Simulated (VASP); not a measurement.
Write the native input for VASP 6.6.1 that does the following.

* Task: relaxation of cell and atoms
* Functional: PBEsol
* Potentials or basis: VASP PAW PBE potentials, release 64 (Pb_d)
* Cutoff: 600 eV
* k mesh: 15 × 15 × 15
* Occupations: methfessel-paxton, width 0.05 eV
* Spin: no spin polarisation
* Target pressure: 40 GPa
* Dipole correction: no
* Further INCAR settings: ALGO = Normal; EDIFF = 1e-07; IBRION = 2; EDIFFG = -0.02; NSW = 80; ISIF = 3

The structure of Pb lies in POSCAR:

```
Pb
1.0
   -1.9796600000      1.9796600000      1.9796600000
    1.9796600000     -1.9796600000      1.9796600000
    1.9796600000      1.9796600000     -1.9796600000
Pb
1
Direct
    0.0000000000      0.0000000000      0.0000000000
```

This isn't the form of Pb at room conditions, which is fcc.

One way to write it, as run:

INCAR

```
  PREC = Accurate
  ENCUT = 600
  EDIFF = 1E-7
  ISMEAR = 1
  SIGMA = 0.05
  LREAL = F
  LASPH = T
  NELM = 80
  ALGO = Normal
  ISIF = 3
  LWAVE = F
  LCHARG = F
  GGA = PS
  IBRION = 2
  NSW = 80
  EDIFFG = -0.02
  PSTRESS = 400.0
```

KPOINTS

```
Automatic mesh
0
Gamma
  15 15 15
```

Potentials or basis: VASP PAW PBE potentials, release 64 (Pb_d).

Launch:

```console
$ cat potpaw_PBE.64/Pb_d/POTCAR > POTCAR
$ mpirun -np 1 vasp_std > vasp.out
```

Results of the run:

- Relaxed volume: 20.94 Å³/atom
- Relaxed cell: a = 3.007 Å, b = 3.007 Å, c = 3.007 Å, α = 109.47°, β = 109.47°, γ = 109.47°
- Space group after relaxing (to 0.1 Å): Im-3m (No. 229)
- Energy change on relaxing (the run minimises the enthalpy): +779.7 meV/atom
- Ionic steps: 7
- Pressure after relaxing: 39.9 GPa
- Band gap on the k mesh: zero (bands 7 and 8 overlap by 14.52 eV)

Caveat: the cell is relaxed towards a set pressure, so the run minimises the enthalpy, not the energy; the volume moved by over 15 % at a fixed basis, so the end points are rough; the PAW data sets were made with another functional, which shifts forces and pressure a little; spin-orbit coupling is left out, which moves the levels of the heavy elements.

Run time: 110 s on 1 thread of Intel(R) Xeon(R) 6975P-C (Granite Rapids), with other jobs on the host, peak memory 0.23 GiB.
